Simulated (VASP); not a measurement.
Wanted: the native input for a VASP 6.6.1 run.

```yaml
Task: single point
Functional: r2SCAN
Potentials_or_basis: VASP PAW PBE potentials, release 64 (Si, O)
Cutoff: 660 eV
k_mesh: 1 × 1 × 1, shifted
Occupations: fermi-dirac, width 0.01 eV
Spin: no spin polarisation
Dipole_correction: no
Further_INCAR_settings: ALGO = Normal; EDIFF = 1e-06; NBANDS = 82
```

The system is SiO2.

```xyz
24
Lattice="0.0000 5.0814 7.0944 5.0814 0.0000 7.0944 5.0814 5.0814 0.0000" Properties=species:S:1:pos:R:3 pbc="T T T"
Si    3.5863    3.5863    3.5472
Si    8.6677    8.6677   10.6416
Si    4.0358    1.0456    5.3208
Si    4.0358    6.1270    5.3208
Si    6.1270    4.0358    8.8680
Si    6.1270    9.1172    8.8680
Si    1.4951    1.4951    0.0000
Si    6.5765    6.5765    7.0944
O     4.6025    3.8566    2.3083
O     4.6025    3.8566    9.4027
O     5.5603    6.3062    5.8555
O     5.5603    6.3062   12.9499
O     3.8566    4.6025    4.7861
O     8.9380    9.6839   11.8805
O     6.3973    3.0196    7.6291
O     6.3973    8.1010    7.6291
O     1.2248    0.4789    1.2389
O     6.3062    5.5603    8.3333
O     2.0618    3.7655    3.0125
O     7.1432    8.8469   10.1069
O     8.1010    6.3973    6.5597
O     3.0196    6.3973    6.5597
O     3.7655    2.0618    4.0819
O     8.8469    7.1432   11.1763
```

The input as run:

POSCAR

```
SiO2
1.0
    0.0000000000      5.0813926900      7.0944098900
    5.0813926900      0.0000000000      7.0944098900
    5.0813926900      5.0813926900      0.0000000000
Si O
8 16
Direct
    0.2500000000      0.2500000000      0.4557663000
    0.7500000000      0.7500000000      0.9557663000
    0.0807663000      0.6692337000      0.1250000000
    0.5807663000      0.1692337000      0.6250000000
    0.4192337000      0.8307663000      0.3750000000
    0.9192337000      0.3307663000      0.8750000000
    0.0000000000      0.0000000000      0.2942337000
    0.5000000000      0.5000000000      0.7942337000
    0.0892867275      0.2360795175      0.6696805075
    0.5892867275      0.7360795175      0.1696805075
    0.4860795175      0.3392867275      0.7549532475
    0.9860795175      0.8392867275      0.2549532475
    0.4107132725      0.2639204825      0.4950467525
    0.9107132725      0.7639204825      0.9950467525
    0.2053194925      0.8700467525      0.3889204825
    0.7053194925      0.3700467525      0.8889204825
    0.0139204825      0.1607132725      0.0803194925
    0.5139204825      0.6607132725      0.5803194925
    0.3799532475      0.0446805075      0.3610795175
    0.8799532475      0.5446805075      0.8610795175
    0.2946805075      0.6299532475      0.9642867275
    0.7946805075      0.1299532475      0.4642867275
    0.1200467525      0.4553194925      0.2857132725
    0.6200467525      0.9553194925      0.7857132725
```

INCAR.step1

```
PREC = Accurate
ENCUT = 660
ISMEAR = -1
SIGMA = 0.01
LREAL = False
LASPH = True
NELM = 120
NBANDS = 82
GGA = PE
ALGO = Normal
EDIFF = 1E-5
LWAVE = True
LCHARG = False
GGA_COMPAT = False
```

INCAR.step2

```
PREC = Accurate
ENCUT = 660
EDIFF = 1E-6
ISMEAR = -1
SIGMA = 0.01
LREAL = False
LASPH = True
NELM = 120
ALGO = Normal
ISIF = 2
LWAVE = False
LCHARG = False
METAGGA = R2SCAN
LMIXTAU = True
NBANDS = 82
ISTART = 1
GGA_COMPAT = False
```

KPOINTS

```
Automatic mesh
0
Gamma
  1 1 1
  0.25 0.25 0.25
```

Potentials or basis: VASP PAW PBE potentials, release 64 (Si, O).

The run is started by

```sh
$ cat potpaw_PBE.64/Si/POTCAR potpaw_PBE.64/O/POTCAR > POTCAR
$ cp INCAR.step1 INCAR
$ mpirun -np 1 vasp_std > vasp.out
$ cp INCAR.step2 INCAR
$ mpirun -np 1 vasp_std > vasp.out
```

Results of the run:

```json
{
 "Pressure": "-4.5 GPa",
 "Largest force": "0.272 eV/Å"
}
```

Caveat: the k points lie up to 0.98 Å⁻¹ apart, too coarse for converged energies, forces and pressures; the PAW data sets were made with another functional, which shifts forces and pressure a little.

Wall time 6.8 min on 1 thread of Intel Xeon 8481C, on a shared host, peak memory 0.87 GiB.
